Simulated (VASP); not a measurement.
OsIF: single point with PBE

The system is OsIF, a slab with vacuum.

```xyz
3
Lattice="3.7703 0.0000 0.0000 -1.8852 3.2652 0.0000 0.0000 0.0000 29.5274" Properties=species:S:1:pos:R:3 pbc="T T T"
Os    0.0000    0.0000    9.0901
F     0.0000    2.1768   10.0797
I     1.8852    1.0884    7.8302
```

* Program: VASP 6.6.1
* Task: single point
* Functional: PBE
* Potentials or basis: VASP PAW PBE potentials, release 64 (Os, F, I)
* Cutoff: 520 eV
* k mesh: 12 × 12 × 1
* Occupations: gaussian, width 0.01 eV
* Spin: no spin polarisation

```json
{
 "Largest force": "0.236 eV/Å",
 "Band gap on the k mesh": "1.37 eV, indirect (least direct gap 1.56 eV)"
}
```

Forces in eV/Å, atoms in the order of the input:
```
Os   0.000  0.000 -0.122
F    0.000  0.000  0.236
I    0.000  0.000 -0.114
```

Levels at points of the mesh, in eV from the valence-band top:
| k point | band 7 | band 8 | band 9 | band 10 | band 11 | band 12 | band 13 | band 14 | band 15 | band 16 |
| --- | --- | --- | --- | --- | --- | --- | --- | --- | --- | --- |
| (0.00, 0.00, 0.00) | -3.10 | -3.10 | -0.94 | -0.94 | -0.05 | 2.63 | 2.92 | 2.92 | 3.84 | 4.29 |
| (0.50, 0.00, 0.00) | -4.21 | -3.58 | -0.80 | -0.23 | -0.19 | 1.52 | 2.47 | 3.57 | 5.39 | 6.56 |

Wall time 5.5 min on 1 thread of Oxide Virtual Turin-like Processor, on a shared host, peak memory 0.49 GiB.

Caveat: spin-orbit coupling is left out, which moves the levels of the heavy elements.
